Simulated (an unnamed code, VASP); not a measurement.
One calculation of RbCl, two programs

```xyz
2
Lattice="0.0000 3.2072 3.2072 3.2072 0.0000 3.2072 3.2072 3.2072 0.0000" Properties=species:S:1:pos:R:3 pbc="T T T"
Rb    0.0000    0.0000    0.0000
Cl    3.2072    3.2072    3.2072
```

Change from the starting cell: volume scaled by 0.94.

Alike in both runs: task single point; functional LDA; k mesh 7 × 7 × 7; occupations fermi-dirac, width 0.05 eV; no spin polarisation.

|  | VASP | unnamed code |
| --- | --- | --- |
| version | VASP 6.6.1 | unnamed code |
| potentials or method | VASP PAW LDA potentials, release 64 (Rb_sv, Cl), cutoff 500 eV | all-electron LAPW, scalar-relativistic |

```csv
,VASP,unnamed code,unnamed code less VASP
gap on the k mesh at the Fermi level (eV),4.80,4.79,-0.005
least direct gap on the mesh (eV),4.80,4.79,-0.005
pressure (GPa),-0.3,-0.4,-0.03
```

LDA's correlation is that of Perdew and Zunger in VASP and of Perdew and Wang (1992) in the unnamed code. The unnamed code ran all-electron here, and VASP with PAW potentials.

Cost of the runs:

- unnamed code: 2.4 s of wall time on 1 thread of an Intel Xeon Platinum 8488C (Sapphire Rapids), started by `dft run input.yaml --threads 1 --pin off --max-ram 3072MiB --backend cpu --events-out ev --progress --plain --runs-dir out`.

Each run was timed once on a host shared with other jobs, which can slow it. A time includes anything else that the run computed. The unnamed code was a development build. These times show the scale of the cost.
